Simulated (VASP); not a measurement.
Write the native input for VASP 6.6.1 that does the following.

```yaml
Task: single point
Functional: PBE
Potentials_or_basis: VASP PAW PBE potentials, release 64 (Ti_sv, S)
Cutoff: 520 eV
k_mesh: 5 × 6 × 1
Occupations: gaussian, width 0.1 eV
Spin: no spin polarisation
Dipole_correction: yes
Further_INCAR_settings: ALGO = Normal; EDIFF = 1e-06; NBANDS = 87
```

The structure of Ti12S lies in POSCAR:

```
Ti12S
1.0
    5.8763264169      0.0000000000      0.0000000000
    0.0000000000      4.6504654180      0.0000000000
    0.0000000000      0.0000000000     21.2842241737
Ti S
12 1
Direct
    0.0000000000      0.7500000000      0.1879326194
    0.5000000000      0.7500000000      0.1879326194
    0.2500000000      0.2500000000      0.2277825407
    0.7500000000      0.2500000000      0.2277825407
    0.2500000000      0.7500000000      0.3074823835
    0.7500000000      0.7500000000      0.3074823835
    0.0000000000      0.2500000000      0.3461291986
    0.5000000000      0.2500000000      0.3461291986
    0.0000000000      0.7500000000      0.4220680061
    0.5000000000      0.7500000000      0.4220680061
    0.2500000000      0.2500000000      0.4596937193
    0.7500000000      0.2500000000      0.4596937193
    0.2500000000      0.4166666667      0.5538960314
```

These files were run (other wordings do the same):

INCAR

```
PREC     = Accurate       # precision mode
ENCUT    = 520            # plane-wave cutoff, eV
EDIFF    = 1E-6           # SCF threshold, eV
ISMEAR   = 0              # smearing method
SIGMA    = 0.1            # smearing width, eV
LREAL    = False          # projectors in reciprocal space
LASPH    = True           # aspherical terms in the spheres
NELM     = 60             # most SCF steps
ALGO     = Normal         # electronic algorithm
ISIF     = 2              # what is computed and relaxed
LWAVE    = False          # write WAVECAR
LCHARG   = False          # write CHGCAR
LDIPOL   = True         
IDIPOL   = 3            
DIPOL    = 0.5 0.5 0.343
GGA      = PE             # functional
NBANDS   = 87             # bands
```

KPOINTS

```
Automatic mesh
0
Gamma
  5 6 1
```

Potentials or basis: VASP PAW PBE potentials, release 64 (Ti_sv, S).

Launch:

```bash
$ cat potpaw_PBE.64/Ti_sv/POTCAR potpaw_PBE.64/S/POTCAR > POTCAR
$ mpirun -np 1 vasp_std > vasp.out
```

It gave:

```
Largest force          : 0.836 eV/Å
Band gap on the k mesh : zero (bands 75 and 76 overlap by 0.29 eV)
```

Run time: 62 min on 1 thread of Intel Xeon 8259CL (shared host), peak memory 0.79 GiB.
